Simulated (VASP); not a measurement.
A run of VASP 6.6.1:

The input INCAR:

```
SYSTEM = LuAgO2
  PREC = Accurate
  ENCUT = 700
  EDIFF = 1E-6
  ISMEAR = 0
  SIGMA = 0.01
  LREAL = .FALSE.
  LASPH = .TRUE.
  NELM = 120
  ALGO = Normal
  ISIF = 2
  LWAVE = .FALSE.
  LCHARG = .TRUE.
  GGA = B5
  ALDAX = 1.0
  AGGAX = 1.0
  AGGAC = 1.0
  ALDAC = 0.0
  LELF = .TRUE.
  LVHAR = .TRUE.
  NBANDS = 36
  GGA_COMPAT = .FALSE.
```

The input KPOINTS:

```
regular mesh
0
G
  8 8 8
  0 0 0
```

POSCAR

```
LuAgO2
1.0
    1.6868020000      0.9738760000      6.1966310000
   -1.6868020000      0.9738760000      6.1966310000
    0.0000000000     -1.9477510000      6.1966310000
Lu Ag O
1 1 2
Direct
    0.5000000000      0.5000000000      0.5000000000
    0.0000000000      0.0000000000      0.0000000000
    0.8889000000      0.8889000000      0.8889000000
    0.1111000000      0.1111000000      0.1111000000
```

Potentials or basis: VASP PAW PBE potentials, release 64 (Lu, Ag_sv_GW, O).

Command:

```console
$ cat potpaw_PBE.64/Lu/POTCAR potpaw_PBE.64/Ag_sv_GW/POTCAR potpaw_PBE.64/O/POTCAR > POTCAR
$ mpirun -np 1 vasp_std > vasp.out
```

Hardware: 1 thread of Intel(R) Xeon(R) Platinum 8259CL CPU @ 2.50GHz (Skylake/Cascade Lake), on a shared host.

Q: Estimate the wall time of this run.

A: Run time: 17 min on 1 thread of Intel(R) Xeon(R) Platinum 8259CL CPU @ 2.50GHz (Skylake/Cascade Lake), with other jobs on the host, peak memory 0.63 GiB. Counts: scf iterations 15, k points 65.
